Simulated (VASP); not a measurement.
# Ga2O3: single point with PBE

The system is Ga2O3.

```
CELL_PARAMETERS angstrom
5.91606 -1.46467 0.01207
5.91606 1.46467 0.01207
-1.33259 0.00000 5.99308
ATOMIC_POSITIONS crystal
Ga 0.08991 0.08991 0.79472
Ga 0.91009 0.91009 0.20528
Ga 0.65850 0.65850 0.31420
Ga 0.34150 0.34150 0.68580
O 0.16349 0.16349 0.10921
O 0.83651 0.83651 0.89079
O 0.17370 0.17370 0.56436
O 0.82630 0.82630 0.43564
O 0.49602 0.49602 0.25668
O 0.50398 0.50398 0.74332
```

This cell differs from its parent crystal: strain -0.050 along x and y, +0.050 along z.

| Property | Result |
| --- | --- |
| Program | VASP 6.6.1 |
| Task | single point |
| Functional | PBE |
| Potentials or basis | VASP PAW PBE potentials, release 64 (Ga_d, O) |
| Cutoff | 600 eV |
| k mesh | 10 × 10 × 6 |
| Occupations | gaussian, width 0.05 eV |
| Spin | no spin polarisation |
| Dipole correction | no |
| Further INCAR settings | ALGO = Normal; EDIFF = 1e-06; NBANDS = 55 |

* Pressure: 13.0 GPa
* Largest force: 2.295 eV/Å
* Band gap on the k mesh: 2.22 eV (least direct gap 2.36 eV)

Forces in eV/Å, atoms in the order of the input:
```
Ga   1.882  0.000  1.314
Ga  -1.882  0.000 -1.314
Ga   0.734  0.000  0.117
Ga  -0.734  0.000 -0.117
O    0.071  0.000 -0.712
O   -0.071  0.000  0.712
O   -0.610  0.000 -0.033
O    0.610  0.000  0.033
O    0.516  0.000  0.350
O   -0.516  0.000 -0.350
```

Stress tensor (GPa, compression positive):
```
19.84  0.00  0.15
 0.00 28.11  0.00
 0.15  0.00 -8.92
```

Levels at points of the mesh, in eV from the valence-band top:
| k point | band 41 | band 42 | band 43 | band 44 | band 45 | band 46 | band 47 | band 48 |
| --- | --- | --- | --- | --- | --- | --- | --- | --- |
| (0.00, 0.00, 0.00) | -0.48 | -0.37 | -0.34 | -0.14 | 2.22 | 5.29 | 7.08 | 7.23 |
| (0.50, 0.00, 0.00) | -0.99 | -0.88 | -0.68 | -0.36 | 5.62 | 5.81 | 6.63 | 7.56 |
| (0.50, 0.50, 0.00) | -0.79 | -0.36 | -0.33 | -0.20 | 4.32 | 4.60 | 6.29 | 6.75 |
| (0.00, 0.00, 0.50) | -0.75 | -0.34 | -0.21 | -0.19 | 4.63 | 4.77 | 6.70 | 7.59 |
| (0.50, 0.00, 0.50) | -1.24 | -1.02 | -0.65 | -0.63 | 6.89 | 6.90 | 7.34 | 7.50 |
| (0.50, 0.50, 0.50) | -0.54 | -0.38 | -0.32 | -0.08 | 5.06 | 5.12 | 6.21 | 6.93 |

Wall time 16 min on 4 MPI ranks on Oxide Virtual Turin-like Processor, with other jobs on the host, peak memory 0.95 GiB a rank.

Caveat: the cell differs from its parent crystal (strain -0.050 along x and y, +0.050 along z); the stress differs along the axes, from -9 to 28 GPa; forces of over 1 eV/Å act on the atoms, so gaps and moduli don't describe the material at rest. A k mesh can miss the band edges.
